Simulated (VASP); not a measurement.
# TaH4 (Pm-3m) in VASP: relaxation of cell and atoms with PBE

Aim: the relaxation of cell and atoms of TaH4 with PBE.

Program: VASP 6.6.1. These are calculated values, not measurements. Logs are shortened: lines on timing, memory, paths and dates and some standing lists are left out, and cuts for length are marked.

**1. The cell of the first run**

Symmetry: Pm-3m, No. 221, cubic system. The conventional cell has a = 3.689 Å, b = 3.689 Å, c = 3.689 Å, α = 90.00°, β = 90.00°, γ = 90.00°. Within 3.4 Å of Ta (site symmetry m-3m) lie 20 H at 2.61 to 3.19 Å. H (site symmetry m-3m) has 6 H at 1.84 Å within 2.4 Å. Within 2.4 Å of H (site symmetry 4/mmm) lie 2 H at 1.84 Å.

The cell was generated, and may not be a known phase.

**2. Relaxation of cell and atoms, PBE**

Input file INCAR:

```
SYSTEM = TaH4
ALGO = Normal
EDIFF = 1E-7
EDIFFG = -0.08
ENCUT = 500
GGA = PE
GGA_COMPAT = .False.
IBRION = 2
ISIF = 3
ISMEAR = 0
LASPH = .True.
LCHARG = .False.
LREAL = .False.
LWAVE = .False.
NELM = 120
NELMIN = 4
NSW = 36
PREC = Accurate
SIGMA = 0.15
```

Input file KPOINTS:

```
k-points
0
Gamma
  3 3 3
  0 0 0
```

Input file POSCAR:

```
TaH4
1.0
    3.6885717600      0.0000000000      0.0000000000
    0.0000000000      3.6885717600      0.0000000000
    0.0000000000      0.0000000000      3.6885717600
Ta H
1 4
Direct
    0.5000000000      0.5000000000      0.5000000000
    0.0000000000      0.0000000000      0.0000000000
    0.5000000000      0.0000000000      0.0000000000
    0.0000000000      0.5000000000      0.0000000000
    0.0000000000      0.0000000000      0.5000000000
```

Potentials or basis: VASP PAW PBE potentials, release 64 (Ta_pv, H).

The run is started by

```bash
> cat potpaw_PBE.64/Ta_pv/POTCAR potpaw_PBE.64/H/POTCAR > POTCAR
> mpirun -np 1 vasp_std > vasp.out
```

OUTCAR:

```text
SYSTEM = TaH4
   EDIFF = 1E-7
   EDIFFG = -0.08
   ENCUT = 500
   GGA = PE
   IBRION = 2
   ISIF = 3
   ISMEAR = 0
   LASPH = .True.
   LREAL = .False.
   NELM = 120
   NELMIN = 4
   NSW = 36
   PREC = Accurate

 ion  position               nearest neighbor table
   1  0.500  0.500  0.500-
   2  0.000  0.000  0.000-
   3  0.500  0.000  0.000-
   4  0.000  0.500  0.000-
   5  0.000  0.000  0.500-

  LATTYP: Found a simple cubic cell.
 ALAT       =     3.6885717600

  Lattice vectors:

 A1 = (   3.6885717600,   0.0000000000,   0.0000000000)
 A2 = (   0.0000000000,   3.6885717600,   0.0000000000)
 A3 = (   0.0000000000,   0.0000000000,   3.6885717600)

Analysis of symmetry for initial positions (statically):
=====================================================================
 Subroutine PRICEL returns:
 Original cell was already a primitive cell.

 Routine SETGRP: Setting up the symmetry group for a
 simple cubic supercell.

 Subroutine GETGRP returns: Found 48 space group operations
 (whereof 48 operations were pure point group operations)
 out of a pool of 48 trial point group operations.

The static configuration has the point symmetry O_h .

Analysis of symmetry for dynamics (positions and initial velocities):
=====================================================================
 Subroutine PRICEL returns:
 Original cell was already a primitive cell.

 Routine SETGRP: Setting up the symmetry group for a
 simple cubic supercell.

 Subroutine GETGRP returns: Found 48 space group operations
 (whereof 48 operations were pure point group operations)
 out of a pool of 48 trial point group operations.

The dynamic configuration has the point symmetry O_h .

 Subroutine INISYM returns: Found 48 space group operations
 (whereof 48 operations are pure point group operations),
 and found     1 'primitive' translations

----------------------------------------------------------------------------------------

                                     Primitive cell

  volume of cell :      50.1851

  direct lattice vectors                    reciprocal lattice vectors
     3.688571760  0.000000000  0.000000000     0.271107644  0.000000000  0.000000000
     0.000000000  3.688571760  0.000000000     0.000000000  0.271107644  0.000000000
     0.000000000  0.000000000  3.688571760     0.000000000  0.000000000  0.271107644

  length of vectors
     3.688571760  3.688571760  3.688571760     0.271107644  0.271107644  0.271107644

  position of ions in fractional coordinates (direct lattice)
     0.500000000  0.500000000  0.500000000
     0.000000000  0.000000000  0.000000000
[... 34 lines left out ...]
 ===========================================

 Found      4 irreducible k-points:

 Following reciprocal coordinates:
            Coordinates               Weight
  0.000000  0.000000  0.000000      1.000000
  0.333333  0.000000  0.000000      6.000000
  0.333333  0.333333  0.000000     12.000000
  0.333333  0.333333  0.333333      8.000000
   k-points           NKPTS =      4   k-points in BZ     NKDIM =      4   number of bands    NBANDS=     11
   number of dos      NEDOS =    301   number of ions     NIONS =      5
   total plane-waves  NPLWV =  21952
   dimension x,y,z NGX =    28 NGY =   28 NGZ =   28
   dimension x,y,z NGXF=    56 NGYF=   56 NGZF=   56
   ions per type =               1   4
   NGX,Y,Z   is equivalent  to a cutoff of  12.62, 12.62, 12.62 a.u.
   NGXF,Y,Z  is equivalent  to a cutoff of  25.24, 25.24, 25.24 a.u.
 SYSTEM =  TaH4
   PREC   = accura    normal or accurate (medium, high low for compatibility)
   ISTART =      0    job   : 0-new  1-cont  2-samecut
   ICHARG =      2    charge: 1-file 2-atom 10-const
   ISPIN  =      1    spin polarized calculation?
   LNONCOLLINEAR =      F non collinear calculations
   LSORBIT =      F    spin-orbit coupling
   LASPH  =      T    aspherical Exc in radial PAW
   ENCUT  =  500.0 eV  36.75 Ry    6.06 a.u.   6.73  6.73  6.73*2*pi/ulx,y,z
   NELM   =    120;   NELMIN=  4; NELMDL= -5     # of ELM steps
   EDIFF  = 0.1E-06   stopping-criterion for ELM
   LREAL  =      F    real-space projection
   EDIFFG = -.8E-01   stopping-criterion for IOM
   NSW    =     36    number of steps for IOM
   IBRION =      2    ionic relax: 0-MD 1-quasi-New 2-CG
   NFREE  =      1    steps in history (QN), initial steepest desc. (CG)
   ISIF   =      3    stress and relaxation
   ISYM   =      2    0-nonsym 1-usesym 2-fastsym
   POTIM  = 0.5000    time-step for ionic-motion
   TEBEG  =    0.0;   TEEND  =   0.0 temperature during run
   PSTRESS=    0.0 pullay stress
   NELECT =      15.0000    total number of electrons
   NUPDOWN=      -1.0000    fix difference up-down
   EMIN   =  10.00;   EMAX   =-10.00  energy-range for DOS
   EFERMI =   0.00;   METHOD = LEGACY
   ISMEAR =     0;   SIGMA  =   0.15  broadening in eV -4-tet -1-fermi 0-gaus
   EFERMI_NEDOS =   21; number of points for ismear=-14 and -15
   IALGO  =     38    algorithm
   IMIX   =      4    mixing-type and parameters
     AMIX     =   0.40;   BMIX     =  1.00
     AMIX_MAG =   1.60;   BMIX_MAG =  1.00
  volume/ion in A,a.u.               =      10.04        67.73
  Fermi-wavevector in a.u.,A,eV,Ry     =   1.094579  2.068454 16.301176  1.198103
  Thomas-Fermi vector in A             =   2.230886
   LORBIT       =      0    0 simple, 1 ext, 2 COOP (PROOUT), +10 PAW based schemes
   GGA     = PE    functional components
   LHFCALC =     F    Hartree Fock is set to
   AEXX    =    0.0000 exact exchange contribution
   IVDW    =     0    specifies the selected vdW correction
   LEPSILON=     F    determine dielectric tensor
   LRPA    =     F    only Hartree local field effects (RPA)
 conjugate gradient relaxation of ions
 non-spin polarized calculation
 Gauss-broadening in eV      SIGMA  =   0.15
  energy-cutoff  :      500.00
  volume of cell :       50.19
 maximum number of plane-waves:      1309
 NGX is ok and might be reduce to    28

--------------------------------------- Ionic step        1  -------------------------------------------

 number of electron      14.9999995 magnetization

 Free energy of the ion-electron system (eV)
  ---------------------------------------------------
  ext. energy  EPLUGINS =         0.00000000
  ---------------------------------------------------
  free energy    TOTEN  =       -18.16276583 eV

  energy without entropy =      -18.03472664  energy(sigma->0) =      -18.09874623

 E-fermi :   2.0065     XC(G=0):  -9.7727

 val. band max:        1.9807811827   @ k =   0.3333   0.0000   0.0000
 cond. band min:       2.0439841238   @ k =   0.3333   0.3333   0.3333
 fundamental gap:      0.0632029411
 Fermi energy:         2.0064560124
[... 272 lines left out ...]
--------------------------------------- Ionic step        5  -------------------------------------------

 number of electron      15.0000004 magnetization

 Free energy of the ion-electron system (eV)
  ---------------------------------------------------
  ext. energy  EPLUGINS =         0.00000000
  ---------------------------------------------------
  free energy    TOTEN  =       -21.05272172 eV

  energy without entropy =      -20.96569164  energy(sigma->0) =      -21.00920668

 E-fermi :   6.1043     XC(G=0): -11.9689

 val. band max:        5.8025755076   @ k =   0.3333   0.0000   0.0000
 cond. band min:       6.1633325596   @ k =   0.3333   0.3333   0.3333
 fundamental gap:      0.3607570520
 Fermi energy:         6.1042875250
[... 86 lines left out ...]
  FREE ENERGIE OF THE ION-ELECTRON SYSTEM (eV)
  ---------------------------------------------------
  free  energy   TOTEN  =       -21.0527217188 eV

  energy  without entropy=      -20.9656916368  energy(sigma->0) =      -21.00920668

 reached required accuracy - stopping structural energy minimisation
```

CONTCAR:

```text
TaH4
   1.00000000000000
     3.1013636160100839    0.0000000000000000    0.0000000000000000
    -0.0000000000000000    3.1013636160100839    0.0000000000000000
    -0.0000000000000000   -0.0000000000000000    3.1013636160100839
  Ta              H
     1     4
Direct
     0.5000000000000000    0.5000000000000000    0.5000000000000000
     0.0000000000000000    0.0000000000000000    0.0000000000000000
     0.5000000000000000    0.0000000000000000    0.0000000000000000
     0.0000000000000000    0.5000000000000000    0.0000000000000000
     0.0000000000000000    0.0000000000000000    0.5000000000000000

  0.00000000E+00  0.00000000E+00  0.00000000E+00
  0.00000000E+00  0.00000000E+00  0.00000000E+00
  0.00000000E+00  0.00000000E+00  0.00000000E+00
  0.00000000E+00  0.00000000E+00  0.00000000E+00
  0.00000000E+00  0.00000000E+00  0.00000000E+00
```

It took 27 s on 1 thread of Intel Xeon 8481C, shared host; peak memory 0.16 GiB.

What came out:

| Property | Result |
| --- | --- |
| Free energy | -21.0527 eV |
| Relaxed volume | 5.97 Å³/atom |
| Relaxed cell | a = 3.101 Å, b = 3.101 Å, c = 3.101 Å, α = 90.00°, β = 90.00°, γ = 90.00° |
| Space group after relaxing (to 0.1 Å) | Pm-3m (No. 221) |
| Energy gained by relaxing | 578.0 meV/atom |
| Ionic steps | 5 |
| Pressure after relaxing | -0.1 GPa |
| Band gap on the k mesh | zero (an odd number of electrons rules out a gap without spin polarisation) |

The path:
```
step  energy change (eV)  largest force (eV/Å)  pressure (GPa)  volume (Å³)
   1              0.0000                0.0000          -29.74        50.19
   2             -2.1718                0.0000          -23.69        37.83
   3             -2.8433                0.0000           -8.07        31.57
   4             -2.8857                0.0000            2.74        29.30
   5             -2.8900                0.0000           -0.14        29.83
```

Final structure:
```
CELL_PARAMETERS angstrom
3.10136 0.00000 0.00000
0.00000 3.10136 0.00000
0.00000 0.00000 3.10136
ATOMIC_POSITIONS crystal
Ta 0.50000 0.50000 0.50000
H 0.00000 0.00000 0.00000
H 0.50000 0.00000 0.00000
H 0.00000 0.50000 0.00000
H 0.00000 0.00000 0.50000
```

Caveat: the k points lie up to 0.68 Å⁻¹ apart in the final cell, too coarse for converged energies and pressures of a metal; the volume moved by over 15 % at a fixed basis, so the end points are rough; spin-orbit coupling is left out, which moves the levels of the heavy elements; an odd number of electrons without spin polarisation forces a metal; a magnetic or distorted state may lie lower.

The gap in the log of VASP goes by the Fermi energy; the results here count the filled bands.